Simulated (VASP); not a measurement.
# GdClF in VASP: a series of runs

GdClF is run at these levels: PBE+D3(BJ); tasks: single point.

All numbers are computed with VASP 6.6.1; they aren't measurements. Logs are shortened: lines on timing, memory, paths and dates and some standing lists are left out, and cuts for length are marked.

## 1. The cell of the first run

The cell holds a slab with vacuum, 3 atoms: a = 3.695 Å, b = 3.695 Å, c = 32.000 Å, α = 90.00°, β = 90.00°, γ = 120.00°.

## 2. Single point, PBE+D3(BJ), collinear spin, ferromagnetic start

INCAR

```
PREC     = Accurate       # precision mode
ENCUT    = 520            # plane-wave cutoff, eV
EDIFF    = 1E-6           # SCF threshold, eV
ISMEAR   = 0              # smearing method
SIGMA    = 0.1            # smearing width, eV
LREAL    = False          # projectors in reciprocal space
LASPH    = True           # aspherical terms in the spheres
NELM     = 200            # most SCF steps
ALGO     = Normal         # electronic algorithm
ISIF     = 2              # what is computed and relaxed
LWAVE    = False          # write WAVECAR
LCHARG   = True           # write CHGCAR
ISPIN    = 2              # spin polarisation
MAGMOM   = 7.46 0 0       # initial moments
LORBIT   = 11             # projections on sites
LMAXMIX  = 6              # l up to which the mixer works
LDIPOL   = True         
IDIPOL   = 3            
DIPOL    = 0.5 0.5 0.500
GGA      = PE             # functional
IVDW     = 12             # dispersion correction
LELF     = True           # ELF
LVHAR    = True         
LVACPOTAV= True         
NBANDS   = 27             # bands
GGA_COMPAT= False        
NELMDL   = -8
```

KPOINTS

```
regular mesh
0
Gamma
  6 6 1
```

POSCAR

```
GdClF
1.0
    3.6949531940      0.0000000000      0.0000000000
   -1.8474765970      3.1999233318      0.0000000000
    0.0000000000      0.0000000000     32.0000000000
Gd F Cl
1 1 1
Direct
    0.0000000000      0.0000000000      0.5066077777
    0.3333333333      0.6666666667      0.5420858566
    0.6666666667      0.3333333333      0.4513063656
```

Potentials or basis: VASP PAW PBE potentials, release 64 (Gd, F, Cl).

The run is started by

```bash
cat potpaw_PBE.64/Gd/POTCAR potpaw_PBE.64/F/POTCAR potpaw_PBE.64/Cl/POTCAR > POTCAR
mpirun -np 1 vasp_std > vasp.out
```

OUTCAR:

```text
PREC = Accurate
   ENCUT = 520
   EDIFF = 1E-6
   ISMEAR = 0
   LREAL = False
   LASPH = True
   NELM = 200
   ISIF = 2
   ISPIN = 2
   LORBIT = 11
   GGA = PE
   IVDW = 12
   NELMDL = -8
 IVDW          = 12

 ion  position               nearest neighbor table
   1  0.000  0.000  0.507-   2 2.42   2 2.42   2 2.42   3 2.77   3 2.77   3 2.77
   2  0.333  0.667  0.542-   1 2.42   1 2.42   1 2.42
   3  0.667  0.333  0.451-   1 2.77   1 2.77   1 2.77

  LATTYP: Found a hexagonal cell.
 ALAT       =     3.6949531940
 C/A-ratio  =     8.6604615322

  Lattice vectors:

 A1 = (   3.6949531940,   0.0000000000,   0.0000000000)
 A2 = (  -1.8474765970,   3.1999233318,   0.0000000000)
 A3 = (   0.0000000000,   0.0000000000,  32.0000000000)

Analysis of symmetry for initial positions (statically):
=====================================================================
 Subroutine PRICEL returns:
 Original cell was already a primitive cell.

 Routine SETGRP: Setting up the symmetry group for a
 hexagonal supercell.

 Subroutine GETGRP returns: Found  6 space group operations
 (whereof  6 operations were pure point group operations)
 out of a pool of 24 trial point group operations.

The static configuration has the point symmetry C_3v.

Analysis of symmetry for dynamics (positions and initial velocities):
=====================================================================
 Subroutine PRICEL returns:
 Original cell was already a primitive cell.

 Routine SETGRP: Setting up the symmetry group for a
 hexagonal supercell.

 Subroutine GETGRP returns: Found  6 space group operations
 (whereof  6 operations were pure point group operations)
 out of a pool of 24 trial point group operations.

The dynamic configuration has the point symmetry C_3v.

Analysis of structural, dynamic, and magnetic symmetry:
=====================================================================
 Subroutine PRICEL returns:
 Original cell was already a primitive cell.

 Routine SETGRP: Setting up the symmetry group for a
 hexagonal supercell.

 Subroutine GETGRP returns: Found  6 space group operations
 (whereof  6 operations were pure point group operations)
 out of a pool of 24 trial point group operations.

The overall configuration has the point symmetry C_3v.

 Subroutine INISYM returns: Found  6 space group operations
 (whereof  6 operations are pure point group operations),
 and found     1 'primitive' translations

----------------------------------------------------------------------------------------

                                     Primitive cell

  volume of cell :     378.3541

  direct lattice vectors                    reciprocal lattice vectors
     3.694953194  0.000000000  0.000000000     0.270639423  0.156253744  0.000000000
    -1.847476597  3.199923332  0.000000000     0.000000000  0.312507487  0.000000000
     0.000000000  0.000000000 32.000000000     0.000000000  0.000000000  0.031250000

  length of vectors
     3.694953194  3.694953194 32.000000000     0.312507487  0.312507487  0.031250000

  position of ions in fractional coordinates (direct lattice)
     0.000000000  0.000000000  0.506607778
     0.333333333  0.666666667  0.542085857
     0.666666667  0.333333333  0.451306366

  ion indices of the primitive-cell ions
   primitive index   ion index
                 1           1
                 2           2
                 3           3

----------------------------------------------------------------------------------------

 KPOINTS: regular mesh

Automatic generation of k-mesh.
 Grid dimensions read from file:
 generate k-points for:    6    6    1

 Generating k-lattice:

  Cartesian coordinates                     Fractional coordinates (reciprocal lattice)
     0.045106570  0.026042291  0.000000000     0.166666667  0.000000000  0.000000000
     0.000000000  0.052084581  0.000000000     0.000000000  0.166666667  0.000000000
     0.000000000  0.000000000  0.031250000     0.000000000  0.000000000  1.000000000

  Length of vectors
     0.052084581  0.052084581  0.031250000

  Shift w.r.t. Gamma in fractional coordinates (k-lattice)
     0.000000000  0.000000000  0.000000000

 Subroutine IBZKPT returns following result:
 ===========================================

 Found      7 irreducible k-points:

 Following reciprocal coordinates:
            Coordinates               Weight
  0.000000  0.000000  0.000000      1.000000
  0.166667  0.000000  0.000000      6.000000
  0.333333 -0.000000  0.000000      6.000000
  0.500000  0.000000  0.000000      3.000000
  0.166667  0.166667  0.000000      6.000000
  0.333333  0.166667  0.000000     12.000000
  0.333333  0.333333  0.000000      2.000000
   k-points           NKPTS =      7   k-points in BZ     NKDIM =      7   number of bands    NBANDS=     27
   number of dos      NEDOS =    301   number of ions     NIONS =      3
   total plane-waves  NPLWV = 188160
   dimension x,y,z NGX =    28 NGY =   28 NGZ =  240
   dimension x,y,z NGXF=    56 NGYF=   56 NGZF=  480
   ions per type =               1   1   1
   NGX,Y,Z   is equivalent  to a cutoff of  12.60, 12.60, 12.47 a.u.
   NGXF,Y,Z  is equivalent  to a cutoff of  25.20, 25.20, 24.94 a.u.
 SYSTEM =  unknown system
   PREC   = accura    normal or accurate (medium, high low for compatibility)
   ISTART =      0    job   : 0-new  1-cont  2-samecut
   ICHARG =      2    charge: 1-file 2-atom 10-const
   ISPIN  =      2    spin polarized calculation?
   LNONCOLLINEAR =      F non collinear calculations
   LSORBIT =      F    spin-orbit coupling
   LASPH  =      T    aspherical Exc in radial PAW
   ENCUT  =  520.0 eV  38.22 Ry    6.18 a.u.   6.87  6.87 59.50*2*pi/ulx,y,z
   NELM   =    200;   NELMIN=  2; NELMDL= -8     # of ELM steps
   EDIFF  = 0.1E-05   stopping-criterion for ELM
   LREAL  =      F    real-space projection
   EDIFFG = 0.1E-04   stopping-criterion for IOM
   NSW    =      0    number of steps for IOM
   IBRION =     -1    ionic relax: 0-MD 1-quasi-New 2-CG
   NFREE  =      0    steps in history (QN), initial steepest desc. (CG)
   ISIF   =      2    stress and relaxation
   ISYM   =      2    0-nonsym 1-usesym 2-fastsym
   POTIM  = 0.5000    time-step for ionic-motion
   TEBEG  =    0.0;   TEEND  =   0.0 temperature during run
   PSTRESS=    0.0 pullay stress
   NELECT =      32.0000    total number of electrons
   NUPDOWN=      -1.0000    fix difference up-down
   EMIN   =  10.00;   EMAX   =-10.00  energy-range for DOS
   EFERMI =   0.00;   METHOD = LEGACY
   ISMEAR =     0;   SIGMA  =   0.10  broadening in eV -4-tet -1-fermi 0-gaus
   EFERMI_NEDOS =   21; number of points for ismear=-14 and -15
   IALGO  =     38    algorithm
   IMIX   =      4    mixing-type and parameters
     AMIX     =   0.40;   BMIX     =  1.00
     AMIX_MAG =   1.60;   BMIX_MAG =  1.00
  volume/ion in A,a.u.               =     126.12       851.09
  Fermi-wavevector in a.u.,A,eV,Ry     =   0.718608  1.357972  7.026012  0.516397
  Thomas-Fermi vector in A             =   1.807590
   LORBIT       =     11    0 simple, 1 ext, 2 COOP (PROOUT), +10 PAW based schemes
   GGA     = PE    functional components
   LHFCALC =     F    Hartree Fock is set to
   AEXX    =    0.0000 exact exchange contribution
   IVDW    =    12    specifies the selected vdW correction
   LEPSILON=     F    determine dielectric tensor
   LRPA    =     F    only Hartree local field effects (RPA)
 spin polarized calculation
 Gauss-broadening in eV      SIGMA  =   0.10
  energy-cutoff  :      520.00
  volume of cell :      378.35
 maximum number of plane-waves:     10227
 NGX is ok and might be reduce to    28
   NGX = 13   NGY = 13   NGZ =119

 number of electron      32.0000003 magnetization       7.3636961

 dipolmoment           0.000000      0.000000     -0.077409 electrons x Angstroem

 Free energy of the ion-electron system (eV)
  ---------------------------------------------------
  ext. energy  EPLUGINS =         0.00000000
  ---------------------------------------------------
  free energy    TOTEN  =       -23.05788589 eV

  energy without entropy =      -23.02698782  energy(sigma->0) =      -23.04243686

 E-fermi :  -1.7543     XC(G=0):  -1.8764

 val. band max:       -1.7652404567   @ k =   0.1667   0.0000   0.0000
 cond. band min:      -1.7435895435   @ k =   0.1667   0.1667   0.0000
 fundamental gap:      0.0216509132
 Fermi energy:        -1.7543035588

 spin component 1

 k-point     1 :       0.0000    0.0000    0.0000
  band No.  band energies     occupation
      1     -47.6967      1.00000
      2     -27.9633      1.00000
      3     -25.1335      1.00000
      4     -25.0619      1.00000
      5     -25.0619      1.00000
      6     -19.2137      1.00000
[... 19 lines left out ...]
     26       1.2562      0.00000
     27       1.6663      0.00000
[... 156 lines left out ...]
      4     -25.2886      1.00000
      5     -24.8595      1.00000
      6     -18.9518      1.00000
[... 19 lines left out ...]
     26       4.4658      0.00000
     27       4.7104      0.00000
 Fermi energy:        -1.7543035588

 spin component 2

 k-point     1 :       0.0000    0.0000    0.0000
  band No.  band energies     occupation
      1     -44.5760      1.00000
      2     -27.8048      1.00000
      3     -23.0607      1.00000
      4     -22.7211      1.00000
      5     -22.7211      1.00000
      6     -19.0527      1.00000
[... 19 lines left out ...]
     26       1.3777      0.00000
     27       1.7542      0.00000
[... 157 lines left out ...]
      5     -22.7241      1.00000
      6     -18.8537      1.00000
[... 19 lines left out ...]
     26       4.8190      0.00000
     27       4.9419      0.00000

------------------------ aborting loop because EDIFF is reached ----------------------------------------

 vacuum level on the upper side and lower side of the slab       (xc-potential included)        -0.459         0.351

 Edisp (eV)   -0.43816

 E8    (eV) :    -0.2016

  FORCE on cell =-STRESS in cart. coord.  units (eV):
  Direction    XX          YY          ZZ          XY          YZ          ZX
  --------------------------------------------------------------------------------------
  -------------------------------------------------------------------------------------
  Total      -0.06179    -0.06179    -0.04508     0.00000     0.00000     0.00000
  in kB      -0.26167    -0.26167    -0.19090     0.00000     0.00000     0.00000
  external pressure =       -0.24 kB  Pullay stress =        0.00 kB

 VOLUME and BASIS-vectors are now :
 -----------------------------------------------------------------------------
  energy-cutoff  :      520.00
  volume of cell :      378.35
      direct lattice vectors                 reciprocal lattice vectors
     3.694953194  0.000000000  0.000000000     0.270639423  0.156253744  0.000000000
    -1.847476597  3.199923332  0.000000000     0.000000000  0.312507487  0.000000000
     0.000000000  0.000000000 32.000000000     0.000000000  0.000000000  0.031250000

 POSITION                                       TOTAL-FORCE (eV/Angst)
 -----------------------------------------------------------------------------------
      0.00000      0.00000     16.21145         0.000000      0.000000      0.000746
     -0.00000      2.13328     17.34675        -0.000000     -0.000000      0.008756
      1.84748      1.06664     14.44180         0.000000      0.000000     -0.009502
 -----------------------------------------------------------------------------------
    total drift:                                0.000002     -0.000001      0.002697

  FREE ENERGIE OF THE ION-ELECTRON SYSTEM (eV)
  ---------------------------------------------------
  free  energy   TOTEN  =       -23.4960448005 eV

  energy  without entropy=      -23.4651467263  energy(sigma->0) =      -23.48059576

 vacuum level on the upper side and lower side of the slab         0.697         1.882

 total charge

# of ion       s       p       d       f       tot
--------------------------------------------------
    1        2.008   5.610   0.470   7.197  15.285
    2        1.737   4.347   0.000   0.000   6.083
    3        1.599   3.543   0.000   0.000   5.142
--------------------------------------------------
tot          5.343  13.500   0.470   7.197  26.510

 magnetization (x)

# of ion       s       p       d       f       tot
--------------------------------------------------
    1       -0.004  -0.076   0.239   6.604   6.762
    2        0.002   0.021   0.000   0.000   0.022
    3       -0.000  -0.008   0.000   0.000  -0.008
--------------------------------------------------
tot         -0.003  -0.063   0.239   6.604   6.776
```

Wall time 20 min (1 thread of Intel Xeon 8259CL, shared host); peak memory 0.7 GiB.

What came out:

```yaml
Free_energy: -23.4960 eV
Largest_force: 0.010 eV/Å
Net_moment: 7.36 μB per cell
Site_moments: Gd +6.76; F +0.02; Cl -0.01 μB
Valence_electrons_inside_the_program's_atomic_spheres: Gd 15.29; F 6.08; Cl 5.14
Dispersion_energy_per_atom: -0.146 eV
Work_function_of_the_upper_face: 2.45 eV
Work_function_of_the_lower_face: 3.64 eV
```

Forces in eV/Å, atoms in the order of the input:
```
Gd   0.000  0.000  0.001
F    0.000  0.000  0.009
Cl   0.000  0.000 -0.010
```

Caveat: spin-orbit coupling is left out, which moves the levels of the heavy elements; semilocal functionals describe open f shells poorly, which spoils levels, moments and volumes. The state reached can hang on the start; a lower one may exist.

## 3. Single point, PBE+D3(BJ), collinear spin, ferromagnetic start

This run uses another cell than the first one.

INCAR

```
PREC = Accurate
ENCUT = 520
EDIFF = 1E-6
ISMEAR = 0
SIGMA = 0.1
LREAL = F
LASPH = T
NELM = 200
ALGO = Normal
ISIF = 2
LWAVE = F
LCHARG = F
ISPIN = 2
MAGMOM = 7.46 0 0
LORBIT = 11
LMAXMIX = 6
LDIPOL = T
IDIPOL = 3
DIPOL = 0.5 0.5 0.500
GGA = PE
IVDW = 12
NBANDS = 27
GGA_COMPAT = F
NELMDL = -8
```

KPOINTS is that of step 2.

POSCAR

```
GdClF
1.0
    3.7054451200      0.0000000000      0.0000000000
   -1.8527225600      3.2090096062      0.0000000000
    0.0000000000      0.0000000000     32.0000000000
Gd F Cl
1 1 1
Direct
    0.0000000000      0.0000000000      0.5000000000
    0.3333333333      0.6666666667      0.5471481783
    0.6666666667      0.3333333333      0.4528518217
```

Potentials or basis: VASP PAW PBE potentials, release 64 (Gd, F, Cl).

The run is started by

```bash
cat potpaw_PBE.64/Gd/POTCAR potpaw_PBE.64/F/POTCAR potpaw_PBE.64/Cl/POTCAR > POTCAR
mpirun -np 1 vasp_std > vasp.out
```

Run time: 19 min. Hardware: 1 thread of Intel Xeon 8259CL, shared host; peak memory 0.7 GiB.

Results (log left out):

| Item | Value |
| --- | --- |
| Free energy | -22.9731 eV |
| Largest force | 3.304 eV/Å |
| Net moment | 7.21 μB per cell |
| Site moments | Gd +6.72; F +0.01; Cl -0.01 μB |
| Valence electrons inside the program's atomic spheres | Gd 15.30; F 6.03; Cl 5.18 |
| Dispersion energy per atom | -0.146 eV |

Forces in eV/Å, atoms in the order of the input:
```
Gd   0.000  0.000  3.304
F    0.000  0.000 -1.756
Cl   0.000  0.000 -1.548
```

Levels at points of the mesh, in eV from the Fermi level:
Spin up:
```tsv
k point	band 17	band 18	band 19	band 20	band 21	band 22
(0.00, 0.00, 0.00)	-4.41	-4.31	-4.31	0.21	0.95	0.95
(0.50, 0.00, 0.00)	-4.63	-4.52	-4.46	-0.81	2.68	3.06
```
Spin down:
```tsv
k point	band 10	band 11	band 12	band 13	band 14	band 15
(0.00, 0.00, 0.00)	-5.65	-5.48	-5.48	0.06	0.39	0.39
(0.50, 0.00, 0.00)	-5.87	-5.58	-5.57	0.02	0.18	0.28
```

Caveat: spin-orbit coupling is left out, which moves the levels of the heavy elements; semilocal functionals describe open f shells poorly, which spoils levels, moments and volumes. With open d or f shells a metallic result of PBE can be an artefact of self-interaction; +U or a hybrid may open a gap.
